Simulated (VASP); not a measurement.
# Mg3BeS (Pm-3m) in VASP: notebook

Mg3BeS is run at these levels: PBE; tasks: single point, relaxation of cell and atoms.

All numbers are computed with VASP 6.6.1; they aren't measurements. Logs are shortened: lines on timing, memory, paths and dates and some standing lists are left out, and cuts for length are marked.

## (1) The cell of the first run

It takes space group Pm-3m (No. 221, cubic). Conventional cell: a = 4.702 Å, b = 4.702 Å, c = 4.702 Å, α = 90.00°, β = 90.00°, γ = 90.00°. Within 3.1 Å of Mg (site symmetry 4/mmm) lie 2 Be at 2.35 Å. Be (site symmetry m-3m) has 6 Mg at 2.35 Å within 3.1 Å. Within 4.4 Å of S (site symmetry m-3m) lie 12 Mg at 3.32 Å and 8 Be at 4.07 Å.

The cell was generated, and may not be a known phase.

## (2) Single point, PBE

The input, INCAR:

```
SYSTEM = Mg3BeS
PREC = Accurate
ENCUT = 600
EDIFF = 1E-6
ISMEAR = 0
SIGMA = 0.1
LREAL = .False.
LASPH = .True.
NELM = 120
ALGO = Normal
ISIF = 2
LWAVE = .False.
LCHARG = .False.
GGA = PE
NBANDS = 15
GGA_COMPAT = .False.
```

The input, KPOINTS:

```
Automatic mesh
0
Gamma
  4 4 4
  0 0 0
```

The input, POSCAR:

```
Mg3BeS
1.0
    4.7015341931      0.0000000000      0.0000000000
    0.0000000000      4.7015341931      0.0000000000
    0.0000000000      0.0000000000      4.7015341931
Mg Be S
3 1 1
Direct
    0.5000000000      0.5000000000      0.0000000000
    0.0000000000      0.5000000000      0.5000000000
    0.5000000000      0.0000000000      0.5000000000
    0.5000000000      0.5000000000      0.5000000000
    0.0000000000      0.0000000000      0.0000000000
```

Potentials or basis: VASP PAW PBE potentials, release 64 (Mg, Be, S).

The run is started by

```bash
$ cat potpaw_PBE.64/Mg/POTCAR potpaw_PBE.64/Be/POTCAR potpaw_PBE.64/S/POTCAR > POTCAR
$ mpirun -np 1 vasp_std > vasp.out
```

OUTCAR:

```text
SYSTEM = Mg3BeS
   PREC = Accurate
   ENCUT = 600
   EDIFF = 1E-6
   ISMEAR = 0
   LREAL = .False.
   LASPH = .True.
   NELM = 120
   ISIF = 2
   GGA = PE

 ion  position               nearest neighbor table
   1  0.500  0.500  0.000-   4 2.35   4 2.35   2 3.32   2 3.32   3 3.32   3 3.32   3 3.32   3 3.32
                             2 3.32   2 3.32
   2  0.000  0.500  0.500-   4 2.35   4 2.35   1 3.32   1 3.32   3 3.32   1 3.32   3 3.32   3 3.32
                             1 3.32   3 3.32
   3  0.500  0.000  0.500-   4 2.35   4 2.35   1 3.32   1 3.32   1 3.32   2 3.32   2 3.32   1 3.32
                             2 3.32   2 3.32
   4  0.500  0.500  0.500-   1 2.35   2 2.35   3 2.35   1 2.35   3 2.35   2 2.35
   5  0.000  0.000  0.000-

  LATTYP: Found a simple cubic cell.
 ALAT       =     4.7015341931

  Lattice vectors:

 A1 = (   4.7015341931,   0.0000000000,   0.0000000000)
 A2 = (   0.0000000000,   4.7015341931,   0.0000000000)
 A3 = (   0.0000000000,   0.0000000000,   4.7015341931)

Analysis of symmetry for initial positions (statically):
=====================================================================
 Subroutine PRICEL returns:
 Original cell was already a primitive cell.

 Routine SETGRP: Setting up the symmetry group for a
 simple cubic supercell.

 Subroutine GETGRP returns: Found 48 space group operations
 (whereof 48 operations were pure point group operations)
 out of a pool of 48 trial point group operations.

The static configuration has the point symmetry O_h .

Analysis of symmetry for dynamics (positions and initial velocities):
=====================================================================
 Subroutine PRICEL returns:
 Original cell was already a primitive cell.

 Routine SETGRP: Setting up the symmetry group for a
 simple cubic supercell.

 Subroutine GETGRP returns: Found 48 space group operations
 (whereof 48 operations were pure point group operations)
 out of a pool of 48 trial point group operations.

The dynamic configuration has the point symmetry O_h .

 Subroutine INISYM returns: Found 48 space group operations
 (whereof 48 operations are pure point group operations),
 and found     1 'primitive' translations

----------------------------------------------------------------------------------------

                                     Primitive cell

  volume of cell :     103.9247

  direct lattice vectors                    reciprocal lattice vectors
     4.701534193  0.000000000  0.000000000     0.212696528  0.000000000  0.000000000
     0.000000000  4.701534193  0.000000000     0.000000000  0.212696528  0.000000000
     0.000000000  0.000000000  4.701534193     0.000000000  0.000000000  0.212696528

  length of vectors
     4.701534193  4.701534193  4.701534193     0.212696528  0.212696528  0.212696528

  position of ions in fractional coordinates (direct lattice)
     0.500000000  0.500000000  0.000000000
     0.000000000  0.500000000  0.500000000
     0.500000000  0.000000000  0.500000000
     0.500000000  0.500000000  0.500000000
     0.000000000  0.000000000  0.000000000

  ion indices of the primitive-cell ions
   primitive index   ion index
                 1           1
                 2           2
                 3           3
                 4           4
                 5           5

----------------------------------------------------------------------------------------

 KPOINTS: Automatic mesh

Automatic generation of k-mesh.
 Grid dimensions read from file:
 generate k-points for:    4    4    4

 Generating k-lattice:

  Cartesian coordinates                     Fractional coordinates (reciprocal lattice)
     0.053174132  0.000000000  0.000000000     0.250000000  0.000000000  0.000000000
     0.000000000  0.053174132  0.000000000     0.000000000  0.250000000  0.000000000
     0.000000000  0.000000000  0.053174132     0.000000000  0.000000000  0.250000000

  Length of vectors
     0.053174132  0.053174132  0.053174132

  Shift w.r.t. Gamma in fractional coordinates (k-lattice)
     0.000000000  0.000000000  0.000000000

 Subroutine IBZKPT returns following result:
 ===========================================

 Found     10 irreducible k-points:

 Following reciprocal coordinates:
            Coordinates               Weight
  0.000000  0.000000  0.000000      1.000000
  0.250000  0.000000  0.000000      6.000000
  0.500000  0.000000  0.000000      3.000000
  0.250000  0.250000  0.000000     12.000000
  0.500000  0.250000  0.000000     12.000000
  0.500000  0.500000  0.000000      3.000000
  0.250000  0.250000  0.250000      8.000000
  0.500000  0.250000  0.250000     12.000000
  0.500000  0.500000  0.250000      6.000000
  0.500000  0.500000  0.500000      1.000000
   k-points           NKPTS =     10   k-points in BZ     NKDIM =     10   number of bands    NBANDS=     15
   number of dos      NEDOS =    301   number of ions     NIONS =      5
   total plane-waves  NPLWV =  64000
   dimension x,y,z NGX =    40 NGY =   40 NGZ =   40
   dimension x,y,z NGXF=    80 NGYF=   80 NGZF=   80
   ions per type =               3   1   1
   NGX,Y,Z   is equivalent  to a cutoff of  14.14, 14.14, 14.14 a.u.
   NGXF,Y,Z  is equivalent  to a cutoff of  28.29, 28.29, 28.29 a.u.
 SYSTEM =  Mg3BeS
   PREC   = accura    normal or accurate (medium, high low for compatibility)
   ISTART =      0    job   : 0-new  1-cont  2-samecut
   ICHARG =      2    charge: 1-file 2-atom 10-const
   ISPIN  =      1    spin polarized calculation?
   LNONCOLLINEAR =      F non collinear calculations
   LSORBIT =      F    spin-orbit coupling
   LASPH  =      T    aspherical Exc in radial PAW
   ENCUT  =  600.0 eV  44.10 Ry    6.64 a.u.   9.39  9.39  9.39*2*pi/ulx,y,z
   NELM   =    120;   NELMIN=  2; NELMDL= -5     # of ELM steps
   EDIFF  = 0.1E-05   stopping-criterion for ELM
   LREAL  =      F    real-space projection
   EDIFFG = 0.1E-04   stopping-criterion for IOM
   NSW    =      0    number of steps for IOM
   IBRION =     -1    ionic relax: 0-MD 1-quasi-New 2-CG
   NFREE  =      0    steps in history (QN), initial steepest desc. (CG)
   ISIF   =      2    stress and relaxation
   ISYM   =      2    0-nonsym 1-usesym 2-fastsym
   POTIM  = 0.5000    time-step for ionic-motion
   TEBEG  =    0.0;   TEEND  =   0.0 temperature during run
   PSTRESS=    0.0 pullay stress
   NELECT =      14.0000    total number of electrons
   NUPDOWN=      -1.0000    fix difference up-down
   EMIN   =  10.00;   EMAX   =-10.00  energy-range for DOS
   EFERMI =   0.00;   METHOD = LEGACY
   ISMEAR =     0;   SIGMA  =   0.10  broadening in eV -4-tet -1-fermi 0-gaus
   EFERMI_NEDOS =   21; number of points for ismear=-14 and -15
   IALGO  =     38    algorithm
   IMIX   =      4    mixing-type and parameters
     AMIX     =   0.40;   BMIX     =  1.00
     AMIX_MAG =   1.60;   BMIX_MAG =  1.00
  volume/ion in A,a.u.               =      20.78       140.26
  Fermi-wavevector in a.u.,A,eV,Ry     =   0.839224  1.585903  9.582542  0.704297
  Thomas-Fermi vector in A             =   1.953407
   LORBIT       =      0    0 simple, 1 ext, 2 COOP (PROOUT), +10 PAW based schemes
   GGA     = PE    functional components
   LHFCALC =     F    Hartree Fock is set to
   AEXX    =    0.0000 exact exchange contribution
   IVDW    =     0    specifies the selected vdW correction
   LEPSILON=     F    determine dielectric tensor
   LRPA    =     F    only Hartree local field effects (RPA)
 non-spin polarized calculation
 Gauss-broadening in eV      SIGMA  =   0.10
  energy-cutoff  :      600.00
  volume of cell :      103.92
 maximum number of plane-waves:      3495
 NGX is ok and might be reduce to    40
   NGX = 19   NGY = 19   NGZ = 19

 number of electron      14.0000000 magnetization

 Free energy of the ion-electron system (eV)
  ---------------------------------------------------
  ext. energy  EPLUGINS =         0.00000000
  ---------------------------------------------------
  free energy    TOTEN  =       -11.36976560 eV

  energy without entropy =      -11.34650971  energy(sigma->0) =      -11.35813766

 E-fermi :   2.4701     XC(G=0):  -8.6016

 val. band max:        2.4630879904   @ k =   0.5000   0.2500   0.0000
 cond. band min:       2.5248954510   @ k =   0.5000   0.5000   0.0000
 fundamental gap:      0.0618074606
 Fermi energy:         2.4701316892

 k-point     1 :       0.0000    0.0000    0.0000
  band No.  band energies     occupation
      1      -9.3764      2.00000
      2      -2.9230      2.00000
      3      -0.0504      2.00000
      4      -0.0504      2.00000
      5      -0.0504      2.00000
      6       3.0852      0.00000
      7       3.0852      0.00000
      8       3.0852      0.00000
      9       3.8804      0.00000
     10       3.8804      0.00000
     11       5.8017      0.00000
     12       8.4830      0.00000
     13       8.4830      0.00000
     14       8.4830      0.00000
     15       9.6377      0.00000

 k-point     2 :       0.2500    0.0000    0.0000
  band No.  band energies     occupation
      1      -9.3161      2.00000
      2      -3.0495      2.00000
      3      -0.2635      2.00000
      4       0.1621      2.00000
      5       0.1621      2.00000
      6       1.8911      2.00000
      7       2.7133      0.00058
      8       2.7133      0.00058
      9       4.3009      0.00000
     10       5.4982      0.00000
     11       6.8952      0.00000
     12       7.5779      0.00000
     13       7.6454      0.00000
     14       7.6454      0.00000
     15       8.8810      0.00000
[... 113 lines left out ...]
      3      -1.2693      2.00000
      4      -1.2693      2.00000
      5      -0.0996      2.00000
      6       1.4957      2.00000
      7       1.5203      2.00000
      8       1.5203      2.00000
      9       5.0121      0.00000
     10       6.2856      0.00000
     11       6.2856      0.00000
     12       7.7227      0.00000
     13       9.4769      0.00000
     14       9.4769      0.00000
     15      11.0909      0.00000

 k-point    10 :       0.5000    0.5000    0.5000
  band No.  band energies     occupation
      1      -9.0873      2.00000
      2      -1.0900      2.00000
      3      -0.6126      2.00000
      4      -0.6126      2.00000
      5      -0.6126      2.00000
      6       0.3813      2.00000
      7       0.3813      2.00000
      8       0.3813      2.00000
      9       6.5627      0.00000
     10       6.5627      0.00000
     11       6.5627      0.00000
     12       9.4131      0.00000
     13       9.4131      0.00000
     14       9.4131      0.00000
     15      10.0205      0.00000

------------------------ aborting loop because EDIFF is reached ----------------------------------------

  FORCE on cell =-STRESS in cart. coord.  units (eV):
  Direction    XX          YY          ZZ          XY          YZ          ZX
  --------------------------------------------------------------------------------------
  -------------------------------------------------------------------------------------
  Total        0.2061307      0.2061307      0.2061307      0.0000000      0.0000000     -0.0000000
  in kB        3.1778581      3.1778581      3.1778581      0.0000000      0.0000000     -0.0000000
  external PRESSURE =       3.1778581 kB  Pullay stress =       0.0000000 kB

 VOLUME and BASIS-vectors are now :
 -----------------------------------------------------------------------------
  energy-cutoff  :      600.00
  volume of cell :      103.92
      direct lattice vectors                 reciprocal lattice vectors
     4.701534193  0.000000000  0.000000000     0.212696528  0.000000000  0.000000000
     0.000000000  4.701534193  0.000000000     0.000000000  0.212696528  0.000000000
     0.000000000  0.000000000  4.701534193     0.000000000  0.000000000  0.212696528

 POSITION                                       TOTAL-FORCE (eV/Angst)
 -----------------------------------------------------------------------------------
      2.35077      2.35077      0.00000         0.000000      0.000000      0.000000
      0.00000      2.35077      2.35077         0.000000      0.000000      0.000000
      2.35077      0.00000      2.35077         0.000000      0.000000      0.000000
      2.35077      2.35077      2.35077         0.000000      0.000000      0.000000
      0.00000      0.00000      0.00000         0.000000      0.000000      0.000000
 -----------------------------------------------------------------------------------
    total drift:                               -0.000000     -0.000000      0.000000

  FREE ENERGIE OF THE ION-ELECTRON SYSTEM (eV)
  ---------------------------------------------------
  free  energy   TOTEN  =       -11.3697656006 eV

  energy  without entropy=      -11.3465097149  energy(sigma->0) =      -11.35813766
```

It took 39 s on 1 thread of Intel Xeon 8481C, shared host; peak memory 0.25 GiB.

Results:

| Property | Result |
| --- | --- |
| Free energy | -11.3698 eV |
| Pressure | 0.3 GPa |
| Band gap on the k mesh | zero (bands 7 and 8 overlap by 2.70 eV) |

Levels at points of the mesh, in eV from the Fermi level:
```
           k point  band 5  band 6  band 7  band 8  band 9  band 10
(0.00, 0.00, 0.00)   -2.52    0.62    0.62    0.62    1.41     1.41
(0.50, 0.00, 0.00)   -2.01   -1.55   -0.22   -0.22    2.93     3.25
(0.50, 0.50, 0.00)   -1.80    0.05    0.05    0.28    1.12     3.44
(0.50, 0.50, 0.50)   -3.08   -2.09   -2.09   -2.09    4.09     4.09
```

## (3) Relaxation of cell and atoms, PBE

The input, INCAR:

```
PREC     = Accurate       # precision mode
ENCUT    = 600            # plane-wave cutoff, eV
EDIFF    = 1E-7           # SCF threshold, eV
ISMEAR   = 0              # smearing method
SIGMA    = 0.1            # smearing width, eV
LREAL    = F              # projectors in reciprocal space
LASPH    = T              # aspherical terms in the spheres
NELM     = 120            # most SCF steps
ALGO     = Normal         # electronic algorithm
ISIF     = 3              # what is computed and relaxed
LWAVE    = F              # write WAVECAR
LCHARG   = F              # write CHGCAR
GGA      = PE             # functional
IBRION   = 2              # ionic algorithm
NSW      = 100            # ionic steps
EDIFFG   = -0.01          # ionic threshold
GGA_COMPAT= F            
NELMIN   = 4
```

The input, KPOINTS:

```
regular mesh
0
Gamma
  8 8 8
```

POSCAR is that of step 2.

Potentials or basis: VASP PAW PBE potentials, release 64 (Mg, Be, S).

The run is started by

```bash
$ cat potpaw_PBE.64/Mg/POTCAR potpaw_PBE.64/Be/POTCAR potpaw_PBE.64/S/POTCAR > POTCAR
$ mpirun -np 1 vasp_std > vasp.out
```

OUTCAR:

```text
PREC = Accurate
   ENCUT = 600
   EDIFF = 1E-7
   ISMEAR = 0
   LREAL = F
   LASPH = T
   NELM = 120
   ISIF = 3
   GGA = PE
   IBRION = 2
   NSW = 100
   EDIFFG = -0.01
   NELMIN = 4

 ion  position               nearest neighbor table
   1  0.500  0.500  0.000-   4 2.35   4 2.35   2 3.32   2 3.32   3 3.32   3 3.32   3 3.32   3 3.32
                             2 3.32   2 3.32
   2  0.000  0.500  0.500-   4 2.35   4 2.35   1 3.32   1 3.32   3 3.32   1 3.32   3 3.32   3 3.32
                             1 3.32   3 3.32
   3  0.500  0.000  0.500-   4 2.35   4 2.35   1 3.32   1 3.32   1 3.32   2 3.32   2 3.32   1 3.32
                             2 3.32   2 3.32
   4  0.500  0.500  0.500-   1 2.35   2 2.35   3 2.35   1 2.35   3 2.35   2 2.35
   5  0.000  0.000  0.000-

  LATTYP: Found a simple cubic cell.
 ALAT       =     4.7015341931

  Lattice vectors:

[... 284 lines left out ...]
      2      -2.9561      2.00000
      3      -0.0884      2.00000
      4      -0.0884      2.00000
      5      -0.0884      2.00000
      6       3.0299      0.00000
      7       3.0299      0.00000
      8       3.0299      0.00000
      9       3.8268      0.00000
     10       3.8268      0.00000
     11       5.7253      0.00000
[... 309 lines left out ...]
 k-point    24 :       0.5000    0.3750    0.1250
  band No.  band energies     occupation
      1      -9.2153      2.00000
      2      -2.3461      2.00000
      3      -1.4230      2.00000
      4      -0.9549      2.00000
      5       0.2868      2.00000
      6       1.8627      2.00000
      7       2.0373      2.00000
      8       2.5519      0.01225
      9       4.2148      0.00000
     10       6.0355      0.00000
     11       6.0553      0.00000

 [... further k-points ...]

------------------------ aborting loop because EDIFF is reached ----------------------------------------

  FORCE on cell =-STRESS in cart. coord.  units (eV):
  Direction    XX          YY          ZZ          XY          YZ          ZX
  --------------------------------------------------------------------------------------
  -------------------------------------------------------------------------------------
  Total       -0.0027802     -0.0027802     -0.0027802     -0.0000000     -0.0000000      0.0000000
  in kB       -0.0425209     -0.0425209     -0.0425209     -0.0000000     -0.0000000      0.0000000
  external PRESSURE =      -0.0425209 kB  Pullay stress =       0.0000000 kB
[... 20 lines left out ...]
  FREE ENERGIE OF THE ION-ELECTRON SYSTEM (eV)
  ---------------------------------------------------
  free  energy   TOTEN  =       -11.3569662051 eV

  energy  without entropy=      -11.3320590618  energy(sigma->0) =      -11.34451263

 reached required accuracy - stopping structural energy minimisation
```

CONTCAR:

```text
Mg3BeS
   1.00000000000000
     4.7140700115428107    0.0000000000000000    0.0000000000000000
     0.0000000000000000    4.7140700115428107    0.0000000000000000
     0.0000000000000000   -0.0000000000000000    4.7140700115428107
  Mg              Be              S
     3     1     1
Direct
     0.5000000000000000    0.5000000000000000    0.0000000000000000
     0.0000000000000000    0.5000000000000000    0.5000000000000000
     0.5000000000000000    0.0000000000000000    0.5000000000000000
     0.5000000000000000    0.5000000000000000    0.5000000000000000
     0.0000000000000000    0.0000000000000000    0.0000000000000000

  0.00000000E+00  0.00000000E+00  0.00000000E+00
  0.00000000E+00  0.00000000E+00  0.00000000E+00
  0.00000000E+00  0.00000000E+00  0.00000000E+00
  0.00000000E+00  0.00000000E+00  0.00000000E+00
  0.00000000E+00  0.00000000E+00  0.00000000E+00
```

It took 2 min on 1 thread of Intel Xeon 8481C, shared host; peak memory 0.28 GiB.

What came out:

| Property | Result |
| --- | --- |
| Free energy | -11.3570 eV |
| Relaxed volume | 20.95 Å³/atom |
| Relaxed cell | a = 4.714 Å, b = 4.714 Å, c = 4.714 Å, α = 90.00°, β = 90.00°, γ = 90.00° |
| Space group after relaxing (to 0.1 Å) | Pm-3m (No. 221) |
| Energy gained by relaxing | 0.2 meV/atom |
| Ionic steps | 3 |
| Pressure after relaxing | 0.0 GPa |
| Band gap on the k mesh | zero (bands 7 and 8 overlap by 2.68 eV) |

Step by step:
```tsv
step	energy change (eV)	largest force (eV/Å)	pressure (GPa)	volume (Å³)
1	0.0000	0.0000	0.31	103.92
2	-0.0007	0.0000	0.08	104.53
3	-0.0008	0.0000	0.00	104.76
```

Final structure:
```cif
data_structure
_symmetry_space_group_name_H-M 'P 1'
_symmetry_Int_Tables_number 1
_cell_length_a 4.7141
_cell_length_b 4.7141
_cell_length_c 4.7141
_cell_angle_alpha 90.000
_cell_angle_beta 90.000
_cell_angle_gamma 90.000
_cell_volume 104.76
loop_
_atom_site_label
_atom_site_type_symbol
_atom_site_fract_x
_atom_site_fract_y
_atom_site_fract_z
_atom_site_occupancy
Mg1 Mg 0.50000 0.50000 0.00000 1
Mg2 Mg 0.00000 0.50000 0.50000 1
Mg3 Mg 0.50000 0.00000 0.50000 1
Be1 Be 0.50000 0.50000 0.50000 1
S1 S 0.00000 0.00000 0.00000 1
```

The gap in the log of VASP goes by the Fermi energy; the results here count the filled bands.